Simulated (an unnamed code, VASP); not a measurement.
# Two plane-wave programs on PtSe2

```
Pt Se
1.0
     3.73982    0.00000    0.00000
    -1.86991    3.20671    0.00000
     0.00000    0.00000   30.06206
Pt Se
1 2
Direct
  0.00000 0.00000 0.29938
  0.33435 0.66870 0.34291
  0.66565 0.33130 0.25585
```

Change from the starting cell: uniaxial_x strain +1.0%.

Alike in both runs: task single point; functional PBE; k mesh 12 × 12 × 1; occupations fermi-dirac, width 0.02 eV; no spin polarisation.

```csv
,VASP,unnamed code
version,VASP 6.6.1,unnamed code
potentials or method,"VASP PAW PBE potentials, release 64 (Pt, Se)","plane waves, PAW"
plane-wave cutoff (eV),520,420
valence electrons in the cell,22,50
```

|  | VASP | unnamed code | unnamed code less VASP |
| --- | --- | --- | --- |
| gap on the k mesh at the Fermi level (eV) | 1.36 | 1.38 | +0.011 |
| rms of the force components (eV/Å) | 0.079 | 0.079 | +0.0006 |

Atom by atom the forces differ by 0.001 eV/Å (rms over components). VASP's potentials hold 22 valence electrons a cell and the unnamed code's 50, so a difference there can come from the potentials and not from the codes. The unnamed code's warnings: xc potential rough in thin density.

Spin-orbit coupling is off throughout.

Time and hardware:

|  | VASP | unnamed code |
| --- | --- | --- |
| wall time | not given | 12 s |
| run on | 1 core | 2 threads |
| processor | Intel Xeon 8259CL | AMD EPYC 7R13 (Zen 3) |
| launch command | `mpirun -np 1 vasp_std > vasp.out` | `dft run input.yaml --threads 2 --pin off --max-ram 20275MiB --backend cpu --events-out ev --progress --plain --runs-dir out` |

Each run was timed once on a host shared with other jobs, which can slow it. A run may also have computed things that aren't shown. The unnamed code was a development build. These times show the scale of the cost.
